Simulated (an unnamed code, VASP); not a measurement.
# BaRu3: VASP beside the unnamed code

```
Ba Ru
1.0
     4.01394    0.00000    0.00000
     0.00000    4.01394    0.00000
     0.00000    0.00000    4.01394
Ba Ru
1 3
Direct
  0.00000 0.00000 0.00000
  0.00000 0.50000 0.50000
  0.50000 0.50000 0.00000
  0.50000 0.00000 0.50000
```

Alike in both runs: task single point; functional PBEsol; k mesh 8 × 8 × 8; occupations gaussian, width 0.05 eV; no spin polarisation.

```csv
,VASP,unnamed code
version,VASP 6.6.1,unnamed code
potentials or method,"VASP PAW PBE potentials, release 64 (Ba_sv, Ru_sv)","scalar-relativistic, plane waves, PAW"
plane-wave cutoff (eV),560,420
valence electrons in the cell,58,58
```

|  | VASP | unnamed code | unnamed code less VASP |
| --- | --- | --- | --- |
| gap on the k mesh at the Fermi level (eV) | none | none | - |
| pressure (GPa) | 12.9 | 6.2 | -6.67 |

VASP's potentials were made for PBE, not for PBEsol. A gap of «none» marks a metal or a gap that the smearing closes. One of these differences is far larger than is usual between the two programs; its cause wasn't traced.

Neither program's run includes spin-orbit coupling.
